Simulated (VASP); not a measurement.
Wanted: the native input for a VASP 6.6.1 run.

```yaml
Task: single point
Functional: PBE
Potentials_or_basis: VASP PAW PBE potentials, release 64 (Ca_sv, F)
Cutoff: 600 eV
k_mesh: 8 × 8 × 8
Occupations: gaussian, width 0.05 eV
Spin: no spin polarisation
Dipole_correction: no
Further_INCAR_settings: ALGO = Normal; EDIFF = 1e-06; NBANDS = 19
```

The structure of CaF2 lies in POSCAR:

```
CaF2
1.0
    0.0000000000      2.7552183365      2.8516509783
    2.7552183365      0.0000000000      2.8516509783
    2.7552183365      2.7552183365      0.0000000000
Ca F
1 2
Direct
    0.0000000000      0.0000000000      0.0000000000
    0.2500000000      0.2500000000      0.2500000000
    0.7500000000      0.7500000000      0.7500000000
```

This cell differs from its parent crystal: strain +0.0350 x Voigt [0, 0, 1, 0, 0, 0].

One way to write it, as run:

INCAR

```
SYSTEM = CaF2
PREC = Accurate ; ENCUT = 600
EDIFF = 1E-6 ; ISMEAR = 0
SIGMA = 0.05 ; LREAL = .FALSE.
LASPH = .TRUE. ; NELM = 120
ALGO = Normal ; ISIF = 2
LWAVE = .FALSE. ; LCHARG = .FALSE.
GGA = PE ; NBANDS = 19
GGA_COMPAT = .FALSE.
```

KPOINTS

```
Automatic mesh
0
G
  8 8 8
  0 0 0
```

Potentials or basis: VASP PAW PBE potentials, release 64 (Ca_sv, F).

Run with:

```bash
$ cat potpaw_PBE.64/Ca_sv/POTCAR potpaw_PBE.64/F/POTCAR > POTCAR
$ mpirun -np 1 vasp_std > vasp.out
```

Results of the run:

```
Pressure               : -2.3 GPa
Band gap on the k mesh : 6.84 eV (least direct gap 7.07 eV)
```

Caveat: the cell differs from its parent crystal (strain +0.0350 x Voigt [0, 0, 1, 0, 0, 0]).

Run time: 77 s on 1 thread of Intel Xeon 8259CL, with other jobs on the host, peak memory 0.21 GiB.
